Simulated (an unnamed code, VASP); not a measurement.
**One calculation of Mg4Cd, two programs**

INCAR

```
PREC     = Accurate       # precision mode
ENCUT    = 600            # plane-wave cutoff, eV
EDIFF    = 1E-7           # SCF threshold, eV
ISMEAR   = 0              # smearing method
SIGMA    = 0.1            # smearing width, eV
LREAL    = False          # projectors in reciprocal space
LASPH    = True           # aspherical terms in the spheres
NELM     = 60             # most SCF steps
ALGO     = Normal         # electronic algorithm
ISIF     = 3              # what is computed and relaxed
LWAVE    = False          # write WAVECAR
LCHARG   = False          # write CHGCAR
GGA      = PE             # functional
IBRION   = 2              # ionic algorithm
NSW      = 90             # ionic steps
EDIFFG   = -0.04          # ionic threshold
```

File KPOINTS:

```
regular mesh
0
Gamma
  4 4 4
```

File POSCAR:

```
Mg4Cd
1.0
    4.6479850700      0.0000000000      0.0000000000
    0.0000000000      4.6479850700      0.0000000000
    0.0000000000      0.0000000000      4.6479850700
Mg Cd
4 1
Direct
    0.2500000000      0.2500000000      0.2500000000
    0.7500000000      0.7500000000      0.2500000000
    0.2500000000      0.7500000000      0.7500000000
    0.7500000000      0.2500000000      0.7500000000
    0.0000000000      0.0000000000      0.0000000000
```

Input for the unnamed code:

```yaml
crystal:
  lattice:
    - [4.64798507, 0.0, 0.0]
    - [0.0, 4.64798507, 0.0]
    - [0.0, 0.0, 4.64798507]
  atoms:
    - { symbol: Mg, position: [0.25, 0.25, 0.25] }
    - { symbol: Mg, position: [0.75, 0.75, 0.25] }
    - { symbol: Mg, position: [0.25, 0.75, 0.75] }
    - { symbol: Mg, position: [0.75, 0.25, 0.75] }
    - { symbol: Cd, position: [0.0, 0.0, 0.0] }
basis:
  ecutwfc: 420
kpoints:
  mp_grid: { grid: [4, 4, 4] }
hamiltonian:
  xc: pbe
scf:
  occupations: { method: gaussian, width: 0.1 }
  lower_state_search: "off"
output:
  forces: true
  stress: true
  eigenvalues: true
relax:
  adjacent_minimum: "off"
  f_tol: 0.04
  max_steps: 70
  cell: { stress_tol: 0.4 }
```

Change from the starting cell: species swapped into the SnI4 type (P-43m, No. 215).

Alike in both runs: task relaxation of cell and atoms; functional PBE; k mesh 4 × 4 × 4; occupations gaussian, width 0.1 eV; no spin polarisation.

|  | VASP | unnamed code |
| --- | --- | --- |
| version | VASP 6.6.1 | unnamed code |
| potentials or method | VASP PAW PBE potentials, release 64 (Mg, Cd), cutoff 600 eV | scalar-relativistic, plane waves, PAW |
| valence electrons in the cell | 20 | 60 |

|  | VASP | unnamed code | unnamed code less VASP |
| --- | --- | --- | --- |
| gap on the k mesh at the Fermi level, each at its own relaxed structure (eV) | none | none | - |
| relaxed volume (Å³/atom) | 28.84 | 29.18 | +0.346 |
| relaxed length of the cell vector where the two differ most in proportion (Å) | 5.244 | 5.265 | +0.0209 |

A gap of «none» marks a metal or a gap that the smearing closes. VASP's potentials hold 20 valence electrons a cell and the unnamed code's 60, so a difference there can come from the potentials and not from the codes.

Noted on VASP's run: the volume moved by over 15 %.

Time and hardware:

|  | unnamed code | VASP |
| --- | --- | --- |
| wall time | 27 s | not given |
| run on | 1 thread | 1 core |
| processor | Arm Neoverse V1 | Intel Xeon 8259CL |
| launch command | `dft run input.yaml --threads 1 --pin off --max-ram 2048MiB --backend cpu --events-out ev --progress --plain --runs-dir out` | `mpirun -np 1 vasp_std > vasp.out` |

Each time is that of a single run on a host shared with other jobs, which can slow it. The unnamed code's time covers its whole relaxation, of 8 steps. The unnamed code was a development build. These times show the scale of the cost.
